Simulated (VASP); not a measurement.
Wanted: the native input for a VASP 6.6.1 run.

```
Task                   : single point
Functional             : PBEsol
Potentials or basis    : VASP PAW PBE potentials, release 64 (Mg, S)
Cutoff                 : 600 eV
k mesh                 : 6 × 4 × 6
Occupations            : gaussian, width 0.02 eV
Spin                   : no spin polarisation
Dipole correction      : no
Further INCAR settings : ALGO = Normal; EDIFF = 1e-06; NBANDS = 16
```

The structure of MgS lies in POSCAR:

```
MgS
1.0
    4.1189890000      0.0000000000      0.0000000000
    0.0000000000      5.8251301101      0.0000000000
    0.0000000000      0.0000000000      3.8927262636
Mg S
2 2
Direct
    0.0000000000      0.0047753545      0.0000000000
    0.5000000000      0.5047753545      0.5000000000
    0.5000000000      0.2452246455      0.0000000000
    0.0000000000      0.7452246455      0.5000000000
```

These files were run (other wordings do the same):

INCAR

```
PREC     = Accurate       # precision mode
ENCUT    = 600            # plane-wave cutoff, eV
EDIFF    = 1E-6           # SCF threshold, eV
ISMEAR   = 0              # smearing method
SIGMA    = 0.02           # smearing width, eV
LREAL    = False          # projectors in reciprocal space
LASPH    = True           # aspherical terms in the spheres
NELM     = 120            # most SCF steps
ALGO     = Normal         # electronic algorithm
ISIF     = 2              # what is computed and relaxed
LWAVE    = False          # write WAVECAR
LCHARG   = False          # write CHGCAR
GGA      = PS             # functional
NBANDS   = 16             # bands
GGA_COMPAT= False
```

KPOINTS

```
regular mesh
0
Gamma
  6 4 6
```

Potentials or basis: VASP PAW PBE potentials, release 64 (Mg, S).

The run is started by

```console
$ cat potpaw_PBE.64/Mg/POTCAR potpaw_PBE.64/S/POTCAR > POTCAR
$ mpirun -np 1 vasp_std > vasp.out
```

It gave:

| Item | Value |
| --- | --- |
| Pressure | -2.0 GPa |
| Band gap on the k mesh | 2.92 eV |

Caveat: the PAW data sets were made with another functional, which shifts forces and pressure a little.

It used 58 s of CPU time on 1 thread of Intel(R) Xeon(R) Processor (Emerald Rapids) (shared host).
